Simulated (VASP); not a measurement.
# F (Fmmm) in VASP: single point with PBE

Aim: the single point of F with PBE.

Program: VASP 6.6.1. These are calculated values, not measurements. Logs are shortened: lines on timing, memory, paths and dates and some standing lists are left out, and cuts for length are marked.

## Step 1: The cell of the first run

Symmetry: Fmmm, No. 69, orthorhombic system. Conventional cell: a = 2.722 Å, b = 3.772 Å, c = 3.926 Å, α = 90.00°, β = 90.00°, γ = 90.00°. F (site symmetry mmm) has 14 F at 2.33 to 2.72 Å within 3.1 Å.

## Step 2: Single point, PBE (xy shear strain of -4 %)

Input file INCAR:

```
ALGO     = Normal         # electronic algorithm
EDIFF    = 1E-6           # SCF threshold, eV
ENCUT    = 600            # plane-wave cutoff, eV
GGA      = PE             # functional
GGA_COMPAT= F            
ISIF     = 2              # what is computed and relaxed
ISMEAR   = -1             # smearing method
LASPH    = T              # aspherical terms in the spheres
LCHARG   = F              # write CHGCAR
LREAL    = F              # projectors in reciprocal space
LWAVE    = F              # write WAVECAR
NBANDS   = 10             # bands
NELM     = 120            # most SCF steps
PREC     = Accurate       # precision mode
SIGMA    = 0.05           # smearing width, eV
```

Input file KPOINTS:

```
k-points
0
Gamma
  18 18 18
```

Input file POSCAR:

```
F
1.0
   -1.3880294107      1.3880294107      1.3608131478
    1.3880294107     -1.3880294107      1.3608131478
    1.3335968848      1.3335968848     -1.3608131478
F
1
Direct
    0.0000000000      0.0000000000      0.0000000000
```

Potentials or basis: VASP PAW PBE potentials, release 64 (F).

Run with:

```sh
> cat potpaw_PBE.64/F/POTCAR > POTCAR
> mpirun -np 1 vasp_std > vasp.out
```

OUTCAR:

```text
EDIFF = 1E-6
   ENCUT = 600
   GGA = PE
   ISIF = 2
   ISMEAR = -1
   LASPH = T
   LREAL = F
   NELM = 120
   PREC = Accurate

 ion  position               nearest neighbor table
   1  0.000  0.000  0.000-

  LATTYP: Found a face centered orthorhombic cell.
 ALAT       =     2.7216262956
 B/A-ratio  =     1.3859292911
 C/A-ratio  =     1.4424978336

  Lattice vectors:

 A1 = (  -0.0544325259,   2.7216262955,   0.0000000000)
 A2 = (  -1.3880294107,   1.3880294107,   1.3608131478)
 A3 = (   1.3335968848,   1.3335968848,   1.3608131478)

Analysis of symmetry for initial positions (statically):
=====================================================================
 Subroutine PRICEL returns:
 Original cell was already a primitive cell.

 Routine SETGRP: Setting up the symmetry group for a
 face centered orthorhombic supercell.

 Subroutine GETGRP returns: Found  8 space group operations
 (whereof  8 operations were pure point group operations)
 out of a pool of  8 trial point group operations.

The static configuration has the point symmetry D_2h.

Analysis of symmetry for dynamics (positions and initial velocities):
=====================================================================
 Subroutine PRICEL returns:
 Original cell was already a primitive cell.

 Routine SETGRP: Setting up the symmetry group for a
 face centered orthorhombic supercell.

 Subroutine GETGRP returns: Found  8 space group operations
 (whereof  8 operations were pure point group operations)
 out of a pool of  8 trial point group operations.

The dynamic configuration has the point symmetry D_2h.

 Subroutine INISYM returns: Found  8 space group operations
 (whereof  8 operations are pure point group operations),
 and found     1 'primitive' translations

----------------------------------------------------------------------------------------

                                     Primitive cell

  volume of cell :      10.0759

  direct lattice vectors                    reciprocal lattice vectors
    -1.388029411  1.388029411  1.360813148     0.007351488  0.367574403  0.367427373
     1.388029411 -1.388029411  1.360813148     0.367574403  0.007351488  0.367427373
     1.333596885  1.333596885 -1.360813148     0.374925891  0.374925891  0.000000000

  length of vectors
     2.388527520  2.388527520  2.325677047     0.519776741  0.519776741  0.530225280

  position of ions in fractional coordinates (direct lattice)
     0.000000000  0.000000000  0.000000000

  ion indices of the primitive-cell ions
   primitive index   ion index
                 1           1

----------------------------------------------------------------------------------------

 KPOINTS: k-points

Automatic generation of k-mesh.
 Grid dimensions read from file:
 generate k-points for:   18   18   18

 Generating k-lattice:

  Cartesian coordinates                     Fractional coordinates (reciprocal lattice)
     0.000408416  0.020420800  0.020412632     0.055555556  0.000000000  0.000000000
     0.020420800  0.000408416  0.020412632     0.000000000  0.055555556  0.000000000
     0.020829216  0.020829216  0.000000000     0.000000000  0.000000000  0.055555556

  Length of vectors
     0.028876486  0.028876486  0.029456960

  Shift w.r.t. Gamma in fractional coordinates (k-lattice)
     0.000000000  0.000000000  0.000000000

 Subroutine IBZKPT returns following result:
 ===========================================

 Found    865 irreducible k-points:

 Following reciprocal coordinates:
            Coordinates               Weight
  0.000000  0.000000  0.000000      1.000000
  0.055556 -0.000000  0.000000      8.000000
  0.111111 -0.000000  0.000000      8.000000
  0.166667 -0.000000  0.000000      8.000000
  0.222222 -0.000000  0.000000      8.000000
  0.277778 -0.000000  0.000000      8.000000
[... 16 lines left out ...]
 -0.277778  0.055556 -0.000000      8.000000
 -0.222222  0.055556  0.000000      8.000000
 [... further k-points ...]
   k-points           NKPTS =    865   k-points in BZ     NKDIM =    865   number of bands    NBANDS=     10
   number of dos      NEDOS =    301   number of ions     NIONS =      1
   total plane-waves  NPLWV =   8000
   dimension x,y,z NGX =    20 NGY =   20 NGZ =   20
   dimension x,y,z NGXF=    40 NGYF=   40 NGZF=   40
   ions per type =               1
   NGX,Y,Z   is equivalent  to a cutoff of  13.92, 13.92, 14.30 a.u.
   NGXF,Y,Z  is equivalent  to a cutoff of  27.84, 27.84, 28.59 a.u.
 SYSTEM =  unknown system
   PREC   = accura    normal or accurate (medium, high low for compatibility)
   ISTART =      0    job   : 0-new  1-cont  2-samecut
   ICHARG =      2    charge: 1-file 2-atom 10-const
   ISPIN  =      1    spin polarized calculation?
   LNONCOLLINEAR =      F non collinear calculations
   LSORBIT =      F    spin-orbit coupling
   LASPH  =      T    aspherical Exc in radial PAW
   ENCUT  =  600.0 eV  44.10 Ry    6.64 a.u.   4.77  4.77  4.64*2*pi/ulx,y,z
   NELM   =    120;   NELMIN=  2; NELMDL= -5     # of ELM steps
   EDIFF  = 0.1E-05   stopping-criterion for ELM
   LREAL  =      F    real-space projection
[... 7 lines left out ...]
   TEBEG  =    0.0;   TEEND  =   0.0 temperature during run
   PSTRESS=    0.0 pullay stress
   NELECT =       7.0000    total number of electrons
   NUPDOWN=      -1.0000    fix difference up-down
   EMIN   =  10.00;   EMAX   =-10.00  energy-range for DOS
   EFERMI =   0.00;   METHOD = LEGACY
   ISMEAR =    -1;   SIGMA  =   0.05  broadening in eV -4-tet -1-fermi 0-gaus
   EFERMI_NEDOS =   21; number of points for ismear=-14 and -15
   IALGO  =     38    algorithm
   IMIX   =      4    mixing-type and parameters
     AMIX     =   0.40;   BMIX     =  1.00
     AMIX_MAG =   1.60;   BMIX_MAG =  1.00
  volume/ion in A,a.u.               =      10.08        68.00
  Fermi-wavevector in a.u.,A,eV,Ry     =   1.449930  2.739970 28.603474  2.102296
  Thomas-Fermi vector in A             =   2.567600
   LORBIT       =      0    0 simple, 1 ext, 2 COOP (PROOUT), +10 PAW based schemes
   GGA     = PE    functional components
   LHFCALC =     F    Hartree Fock is set to
   AEXX    =    0.0000 exact exchange contribution
   IVDW    =     0    specifies the selected vdW correction
   LEPSILON=     F    determine dielectric tensor
   LRPA    =     F    only Hartree local field effects (RPA)
 non-spin polarized calculation
  energy-cutoff  :      600.00
  volume of cell :       10.08
 maximum number of plane-waves:       354
   NGX =  9   NGY =  9   NGZ =  9

 number of electron       6.9999998 magnetization

 Free energy of the ion-electron system (eV)
  ---------------------------------------------------
  ext. energy  EPLUGINS =         0.00000000
  ---------------------------------------------------
  free energy    TOTEN  =        -0.82930628 eV

  energy without entropy =       -0.80589812  energy(sigma->0) =       -0.81760220

 E-fermi :  -3.3837     XC(G=0): -10.3232

 val. band max:       -3.3858529719   @ k =  -0.1111  -0.1667   0.0556
 cond. band min:      -3.3828228284   @ k =  -0.0556   0.3333   0.1667
 fundamental gap:      0.0030301435
 Fermi energy:        -3.3837237378

 k-point     1 :       0.0000    0.0000    0.0000
  band No.  band energies     occupation
      1     -25.1618      2.00000
      2      -3.0019      0.00096
      3      -2.9426      0.00029
      4      -2.8902      0.00010
      5      10.3391      0.00000
      6      32.6522      0.00000
      7      32.7443      0.00000
      8      33.3130      0.00000
      9      36.1250      0.00000
     10      36.5565      0.00000

 k-point     2 :       0.0556   -0.0000    0.0000
  band No.  band energies     occupation
      1     -25.1176      2.00000
      2      -3.1076      0.00796
      3      -2.9995      0.00092
      4      -2.9181      0.00018
      5      10.5235      0.00000
      6      32.0003      0.00000
      7      32.1380      0.00000
      8      33.0894      0.00000
      9      35.0780      0.00000
     10      35.7669      0.00000

 k-point     3 :       0.1111   -0.0000    0.0000
  band No.  band energies     occupation
      1     -24.9882      2.00000
      2      -3.5270      1.89219
      3      -3.0877      0.00536
      4      -2.9436      0.00030
      5      11.0431      0.00000
      6      29.6574      0.00000
      7      30.8606      0.00000
      8      33.3879      0.00000
      9      34.7861      0.00000
     10      35.0459      0.00000

 k-point     4 :       0.1667   -0.0000    0.0000
  band No.  band energies     occupation
      1     -24.7844      2.00000
      2      -4.1498      2.00000
      3      -3.2244      0.07937
      4      -2.9658      0.00047
      5      11.8147      0.00000
      6      27.1817      0.00000
      7      29.4931      0.00000
      8      33.4346      0.00000
      9      34.7510      0.00000
     10      35.4451      0.00000

 k-point     5 :       0.2222   -0.0000    0.0000
  band No.  band energies     occupation
      1     -24.5240      2.00000
      2      -4.8751      2.00000
      3      -3.3913      1.07608
      4      -2.9888      0.00074
      5      12.7399      0.00000
      6      24.9572      0.00000
      7      28.2512      0.00000
      8      33.0634      0.00000
      9      35.5732      0.00000
     10      36.1157      0.00000

 k-point     6 :       0.2778   -0.0000    0.0000
  band No.  band energies     occupation
      1     -24.2331      2.00000
      2      -5.6139      2.00000
      3      -3.5657      1.94878
      4      -3.0125      0.00119
      5      13.7256      0.00000
      6      23.0592      0.00000
      7      27.2020      0.00000
      8      32.7991      0.00000
      9      36.6371      0.00000
     10      36.8704      0.00000
[... 183 lines left out ...]
 k-point    21 :      -0.3889    0.0556   -0.0000
  band No.  band energies     occupation
      1     -23.8070      2.00000
      2      -6.5306      2.00000
      3      -3.8633      1.99986
      4      -3.0846      0.00503
      5      15.2139      0.00000
      6      20.9064      0.00000
      7      25.6740      0.00000
      8      33.0503      0.00000
      9      37.8470      0.00000
     10      38.4353      0.00000

 k-point    22 :      -0.3333    0.0556    0.0000
  band No.  band energies     occupation
      1     -24.0772      2.00000
      2      -5.9311      2.00000
      3      -3.7074      1.99692
      4      -3.0628      0.00326
      5      14.2923      0.00000
      6      22.2667      0.00000
      7      26.3110      0.00000
      8      33.1529      0.00000
      9      37.2136      0.00000
     10      37.5064      0.00000

 k-point    23 :      -0.2778    0.0556   -0.0000
  band No.  band energies     occupation
      1     -24.3676      2.00000
      2      -5.2427      2.00000
      3      -3.5216      1.88062
      4      -3.0371      0.00195
      5      13.3147      0.00000
      6      23.9490      0.00000
      7      27.1498      0.00000
      8      33.4050      0.00000
      9      36.1518      0.00000
     10      36.8106      0.00000

 k-point    24 :      -0.2222    0.0556    0.0000
  band No.  band energies     occupation
      1     -24.6426      2.00000
      2      -4.5381      2.00000
      3      -3.3273      0.48884
      4      -3.0093      0.00112
      5      12.3591      0.00000
      6      25.9265      0.00000
      7      28.1832      0.00000
      8      33.7920      0.00000
      9      35.1588      0.00000
     10      36.2094      0.00000

 [... further k-points ...]

------------------------ aborting loop because EDIFF is reached ----------------------------------------

  FORCE on cell =-STRESS in cart. coord.  units (eV):
  Direction    XX          YY          ZZ          XY          YZ          ZX
  --------------------------------------------------------------------------------------
  -------------------------------------------------------------------------------------
  Total       -0.0439249     -0.0439249     -0.0495244     -0.2880109      0.0000000      0.0000000
  in kB       -6.9845769     -6.9845769     -7.8749571    -45.7970721      0.0000000      0.0000000
  external PRESSURE =      -7.2813703 kB  Pullay stress =       0.0000000 kB

 VOLUME and BASIS-vectors are now :
 -----------------------------------------------------------------------------
  energy-cutoff  :      600.00
  volume of cell :       10.08
      direct lattice vectors                 reciprocal lattice vectors
    -1.388029411  1.388029411  1.360813148     0.007351488  0.367574403  0.367427373
     1.388029411 -1.388029411  1.360813148     0.367574403  0.007351488  0.367427373
     1.333596885  1.333596885 -1.360813148     0.374925891  0.374925891  0.000000000

 POSITION                                       TOTAL-FORCE (eV/Angst)
 -----------------------------------------------------------------------------------
      0.00000      0.00000      0.00000         0.000000     -0.000000      0.000000
 -----------------------------------------------------------------------------------
    total drift:                                0.000000     -0.000000      0.000000

  FREE ENERGIE OF THE ION-ELECTRON SYSTEM (eV)
  ---------------------------------------------------
  free  energy   TOTEN  =        -0.8293062793 eV

  energy  without entropy=       -0.8058981183  energy(sigma->0) =       -0.81760220
```

It took 64 s on 1 thread of Intel Xeon 8481C, shared host; peak memory 0.19 GiB.

Results:

| Property | Result |
| --- | --- |
| Free energy | -0.8293 eV |
| Pressure | -0.7 GPa |
| Band gap on the k mesh | zero (an odd number of electrons rules out a gap without spin polarisation) |

Levels at points of the mesh, in eV from the Fermi level:
| k point | band 1 | band 2 | band 3 | band 4 | band 5 | band 6 | band 7 | band 8 | band 9 |
| --- | --- | --- | --- | --- | --- | --- | --- | --- | --- |
| (0.00, 0.00, 0.00) | -21.78 | 0.38 | 0.44 | 0.49 | 13.72 | 36.04 | 36.13 | 36.70 | 39.51 |
| (0.50, 0.00, 0.00) | -20.09 | -3.92 | -0.58 | 0.31 | 19.88 | 22.53 | 28.67 | 36.23 | 41.34 |
| (0.50, 0.50, 0.00) | -20.22 | -3.87 | -0.45 | 0.33 | 19.98 | 22.16 | 28.87 | 36.76 | 42.15 |
| (0.00, 0.00, 0.50) | -19.96 | -3.94 | -0.72 | 0.29 | 19.81 | 22.91 | 28.42 | 35.78 | 40.54 |
| (0.50, 0.50, 0.50) | -19.16 | -2.18 | -2.00 | -1.80 | 20.38 | 20.41 | 31.51 | 31.86 | 32.27 |

Caveat: the cell differs from its parent crystal (xy shear strain of -4 %); the nearest neighbours stand farther apart than a usual bond; an odd number of electrons without spin polarisation forces a metal; a magnetic or distorted state may lie lower.
